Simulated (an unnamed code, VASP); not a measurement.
AlGaN2 in VASP and in the unnamed code

```
Al Ga N
1.0
    -3.11529    0.00000    0.00000
     0.00000    0.00000   -4.38433
     0.00000   -6.23057    0.00000
Al Ga N
2 2 4
Direct
  0.50000 0.50000 0.25000
  0.50000 0.50000 0.75000
  0.00000 0.00000 0.50000
  0.00000 0.00000 0.00000
  0.50000 0.25995 0.50000
  0.50000 0.25995 0.00000
  0.00000 0.74005 0.25000
  0.00000 0.74005 0.75000
```

Alike in both runs: task single point; functional LDA; k mesh 8 × 6 × 4; occupations gaussian, width 0.05 eV; no spin polarisation.

```csv
,VASP,unnamed code
version,VASP 6.6.1,unnamed code
potentials or method,"VASP PAW LDA potentials, release 64 (Al, Ga_d, N), cutoff 520 eV","scalar-relativistic, plane waves, PAW"
valence electrons in the cell,52,52
```

The unnamed code gave:

* gap on the k mesh at the Fermi level (eV): 3.05
* least direct gap on the mesh (eV): 3.05
* pressure (GPa): 0.0
* rms of the force components (eV/Å): 0.000

Task: Estimate VASP's values.

Result: gap on the k mesh at the Fermi level (eV): 3.07; least direct gap on the mesh (eV): 3.07; pressure (GPa): 0.9; rms of the force components (eV/Å): 0.013.

LDA's correlation is that of Perdew and Zunger in VASP and of Perdew and Wang (1992) in the unnamed code. Atom by atom the forces differ by 0.012 eV/Å (rms over components).

How long it took:

- unnamed code: 6.7 s of wall time on 1 thread of a virtual AMD Turin (Zen 5), started by `dft run input.yaml --threads 1 --pin off --max-ram 2560MiB --backend cpu --events-out ev --progress --plain --runs-dir out`.

Each run was timed once on a shared host, so it is rough. A time includes anything else that the run computed. The unnamed code was a development build. These times show the scale of the cost.
